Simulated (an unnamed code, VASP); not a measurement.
# HfO2 in VASP and in the unnamed code

```
Hf O
1.0
     3.36592    0.00000    0.00000
     0.00000    3.36592    0.00000
     0.00000    0.00000    5.87508
Hf O
2 4
Direct
  0.50000 0.50000 0.50000
  0.00000 0.00000 0.00000
  0.00000 0.50000 0.69616
  0.50000 0.00000 0.80384
  0.50000 0.00000 0.30384
  0.00000 0.50000 0.19616
```

Alike in both runs: task single point; functional r2SCAN; k mesh 8 × 8 × 6; occupations gaussian, width 0.05 eV; no spin polarisation.

```csv
,VASP,unnamed code
version,VASP 6.6.1,unnamed code
potentials or method,"VASP PAW PBE potentials, release 64 (Hf_pv, O)","scalar-relativistic, plane waves, PAW"
plane-wave cutoff (eV),520,500
valence electrons in the cell,44,76
```

The unnamed code gave:

| Quantity | Value |
| --- | --- |
| gap on the k mesh at the Fermi level (eV) | 4.39 |
| least direct gap on the mesh (eV) | 4.42 |
| pressure (GPa) | 4.5 |
| traceless stress, the component that is largest in VASP (GPa) | -39.60 |
| rms of the force components (eV/Å) | 0.608 |

Q: Which values does VASP return?

A: gap on the k mesh at the Fermi level (eV): 4.37; least direct gap on the mesh (eV): 4.38; pressure (GPa): 1.3; traceless stress, the component that is largest in VASP (GPa): -40.23; rms of the force components (eV/Å): 0.650.

VASP's potentials were made for PBE, not for r2SCAN. Atom by atom the forces differ by 0.042 eV/Å (rms over components). VASP's potentials hold 44 valence electrons a cell and the unnamed code's 76, so a difference there can come from the potentials and not from the codes.

Neither program's run includes spin-orbit coupling.

How long it took:

|  | VASP | unnamed code |
| --- | --- | --- |
| wall time | not given | 37 s |
| run on | 1 core | 1 thread |
| processor | Intel Xeon 6975P-C (Granite Rapids) | Intel Xeon at 2.5 GHz (Skylake/Cascade Lake) |
| launch command | `mpirun -np 1 vasp_std > vasp.out` | `dft run input.yaml --threads 1 --pin off --max-ram 2560MiB --backend cpu --events-out ev --progress --plain --runs-dir out` |

Each time is that of a single run on a host shared with other jobs, which can slow it. A run may also have computed things that aren't shown. The unnamed code was a development build.
